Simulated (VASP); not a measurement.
Ta3WN2:

```
Ta W N
1.0
     2.48735    1.43608    3.98776
    -2.48735    1.43608    3.98776
     0.00000   -2.87215    3.98776
Ta W N
3 1 2
Direct
  0.50000 0.00000 0.00000
  0.00000 0.00000 0.50000
  0.00000 0.50000 0.00000
  0.00000 0.00000 0.00000
  0.37678 0.37678 0.37678
  0.62322 0.62322 0.62322
```

The cell was generated, and may not be a known phase.

```yaml
Program: VASP 6.6.1
Task: relaxation of cell and atoms
Functional: PBE
Potentials_or_basis: VASP PAW PBE potentials, release 64 (Ta_pv, W_sv, N)
Cutoff: 600 eV
k_mesh: 6 × 6 × 6
Occupations: gaussian, width 0.1 eV
Spin: no spin polarisation
```

At the start: pressure 38.5 GPa; volume 14.24 Å³/atom.

Q: Where does the relaxation end?

A: Over 54 steps the energy falls by 1717.0 meV/atom and the volume is 22.42 Å³/atom (+57.4 %); space group R-3m (No. 166, to 0.1 Å) before and after.

Step by step:
```tsv
step	energy change (eV)	largest force (eV/Å)	pressure (GPa)	volume (Å³)
1	0.0000	0.0485	38.48	85.47
3	-1.9332	0.1385	-1.80	105.02
5	-1.9393	0.1363	0.10	103.60
7	-2.0657	0.6501	0.83	103.54
9	-2.0805	1.0137	1.98	103.22
11	-2.2400	1.5929	-1.87	106.94
13	-3.6118	3.7916	-11.88	121.48
15	-4.1840	4.2933	-15.87	128.32
17	-5.3462	4.4369	-19.18	132.33
19	-5.2682	4.5155	-19.05	132.19
21	-5.3080	4.3704	-19.97	133.58
23	-5.3129	4.2996	-20.39	134.26
25	-5.4216	4.2593	-20.04	133.75
27	-5.8858	4.0577	-18.33	131.45
29	-7.2176	2.5816	-8.62	122.43
31	-7.3879	1.6503	-3.52	119.09
33	-7.4741	1.1122	-0.45	117.49
35	-8.0272	1.4136	2.64	116.34
37	-8.2718	0.2593	29.04	108.25
39	-8.7925	1.1506	17.39	111.94
41	-9.4330	1.2448	11.40	117.69
43	-9.7705	0.2304	6.80	126.59
45	-9.9362	1.3246	-0.46	130.53
47	-10.0824	1.2270	-0.85	131.13
49	-10.2211	0.5824	-1.30	132.02
51	-10.2458	0.1855	1.51	130.36
53	-10.3007	0.0310	-0.12	135.11
54	-10.3018	0.0030	0.04	134.51
```

Final structure:
```
Ta W N
1.0
     3.37271    1.94724    3.41358
    -3.37271    1.94724    3.41358
     0.00000   -3.89447    3.41358
Ta W N
3 1 2
Direct
  0.50000 0.00000 0.00000
  0.00000 0.00000 0.50000
  0.00000 0.50000 0.00000
  0.00000 0.00000 0.00000
  0.22219 0.22219 0.22219
  0.77781 0.77781 0.77781
```

Caveat: the volume moved by over 15 % at a fixed basis, so the end points are rough.

The PBE cell relaxation behind this (6 atoms in its input) took 37 min (wall time) on one MPI rank of Intel Xeon 6975P-C (Granite Rapids). Launch command: `mpirun -np 1 vasp_std > vasp.out`. The host was shared with other jobs.
